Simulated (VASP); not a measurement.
Here is a VASP 6.6.1 calculation.

INCAR

```
SYSTEM = Y2F3
ALGO = Normal
EDIFF = 1E-6
ENCUT = 600
GGA = PE
GGA_COMPAT = .False.
ISIF = 2
ISMEAR = 0
LASPH = .True.
LCHARG = .True.
LELF = .True.
LREAL = .False.
LVHAR = .True.
LWAVE = .False.
NBANDS = 30
NELM = 120
PREC = Accurate
SIGMA = 0.2
```

The input KPOINTS:

```
k-points
0
Gamma
  4 4 4
  0 0 0
```

The input POSCAR:

```
Y2F3
1.0
    4.5684590699      0.0000000000      0.0000000000
    0.0000000000      4.5684590699      0.0000000000
    0.0000000000      0.0000000000      4.5684590699
Y F
2 3
Direct
    0.0000000000      0.0000000000      0.0000000000
    0.5000000000      0.5000000000      0.5000000000
    0.5000000000      0.0000000000      0.0000000000
    0.0000000000      0.5000000000      0.0000000000
    0.0000000000      0.0000000000      0.5000000000
```

Potentials or basis: VASP PAW PBE potentials, release 64 (Y_sv, F).

The run is started by

```console
$ cat potpaw_PBE.64/Y_sv/POTCAR potpaw_PBE.64/F/POTCAR > POTCAR
$ mpirun -np 1 vasp_std > vasp.out
```

Problem. What does it give for the pressure?

Solution. 0.3 GPa.

Problem. Estimate the band gap on the k mesh.

Solution. Zero (an odd number of electrons rules out a gap without spin polarisation).

Caveat: an odd number of electrons without spin polarisation forces a metal; a magnetic or distorted state may lie lower.

The PBE single point behind this (5 atoms in its input) needed 62 s of wall time on one MPI rank of Intel Xeon 8481C. The host was shared, so the time is rough.
